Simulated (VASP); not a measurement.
Wanted: the native input for a VASP 6.6.1 run.

```yaml
Task: relaxation of cell and atoms
Functional: PBEsol
Potentials_or_basis: VASP PAW PBE potentials, release 64 (Te, Mo_sv)
Cutoff: 600 eV
k_mesh: 8 × 8 × 2
Occupations: fermi-dirac, width 0.05 eV
Spin: no spin polarisation
Dipole_correction: no
Further_INCAR_settings: ALGO = Normal; EDIFF = 1e-06; IBRION = 2; EDIFFG = -0.002; NSW = 100; ISIF = 3
```

The structure of Te2Mo lies in POSCAR:

```
Te2Mo
1.0
    3.5182000000      0.0000000000      0.0000000000
   -1.7591000000      3.0468505756      0.0000000000
    0.0000000000      0.0000000000     13.9736000000
Te Mo
4 2
Direct
    0.3333333333      0.6666666667      0.6210000000
    0.6666666667      0.3333333333      0.1210000000
    0.3333333333      0.6666666667      0.8790000000
    0.6666666667      0.3333333333      0.3790000000
    0.3333333333      0.6666666667      0.2500000000
    0.6666666667      0.3333333333      0.7500000000
```

One way to write it, as run:

INCAR

```
PREC = Accurate ; ENCUT = 600
EDIFF = 1E-6 ; ISMEAR = -1
SIGMA = 0.05 ; LREAL = F
LASPH = T ; NELM = 80
ALGO = Normal ; ISIF = 3
LWAVE = F ; LCHARG = F
GGA = PS ; IBRION = 2
NSW = 100 ; EDIFFG = -0.002
```

KPOINTS

```
regular mesh
0
Gamma
  8 8 2
```

Potentials or basis: VASP PAW PBE potentials, release 64 (Te, Mo_sv).

Launch:

```console
$ cat potpaw_PBE.64/Te/POTCAR potpaw_PBE.64/Mo_sv/POTCAR > POTCAR
$ mpirun -np 1 vasp_std > vasp.out
```

Results of the run:

| Quantity | Value |
| --- | --- |
| Relaxed volume | 24.67 Å³/atom |
| Relaxed cell | a = 3.494 Å, b = 3.494 Å, c = 14.000 Å, α = 90.00°, β = 90.00°, γ = 120.00° |
| Space group after relaxing (to 0.1 Å) | P6_3/mmc (No. 194) |
| Energy gained by relaxing | 1.2 meV/atom |
| Ionic steps | 4 |
| Pressure after relaxing | 0.0 GPa |
| Band gap on the k mesh | 0.81 eV (least direct gap 1.25 eV) |

Caveat: the PAW data sets were made with another functional, which shifts forces and pressure a little; spin-orbit coupling is left out, which moves the levels of the heavy elements; this functional lacks dispersion, which binds layers or chains, so the pressure and a relaxed spacing across them are unreliable.

Run time: 5.6 min on 1 thread of Intel(R) Xeon(R) Platinum 8259CL CPU @ 2.50GHz (Skylake/Cascade Lake) (shared host), peak memory 0.35 GiB.
